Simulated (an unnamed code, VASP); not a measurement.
**Two plane-wave programs on B2Ir2Rh**

```
Ir B Rh
1.0
     0.00000    2.94285    0.00000
     2.94285    0.00000    0.00000
     1.47142    1.47142   -6.26727
Ir B Rh
2 2 1
Cartesian
  1.4714 1.4714 -1.5860
  2.9428 2.9428 -4.6813
  1.4714 2.9428 -3.1336
  2.9428 1.4714 -3.1336
  0.0000 0.0000 0.0000
```

Alike in both runs: task relaxation of cell and atoms; functional r2SCAN; k mesh 6 × 6 × 6; no spin polarisation.

|  | VASP | unnamed code |
| --- | --- | --- |
| version | VASP 6.6.1 | unnamed code |
| potentials or method | VASP PAW PBE potentials, release 64 (Ir, B, Rh_pv), cutoff 600 eV | PAW plane waves |
| occupations | methfessel-paxton of order 1, width 0.1901 eV | cold, width 0.1901 eV |
| valence electrons in the cell | 39 | 57 |

|  | VASP | unnamed code | unnamed code less VASP |
| --- | --- | --- | --- |
| gap on the k mesh at the Fermi level, each at its own relaxed structure (eV) | none | none | - |
| relaxed volume (Å³/atom) | 11.35 | 11.28 | -0.071 |
| relaxed cell length with the largest relative difference (Å) | 7.386 | 7.371 | -0.0155 |

VASP's potentials were made for PBE, not for r2SCAN. A gap of «none» marks a metal or a gap that the smearing closes. VASP's potentials hold 39 valence electrons a cell and the unnamed code's 57, so a difference there can come from the potentials and not from the codes. The unnamed code's warnings: structure snapped to symmetry.

The k mesh is coarse, so the values compare programs but aren't converged. Neither program's run includes spin-orbit coupling.
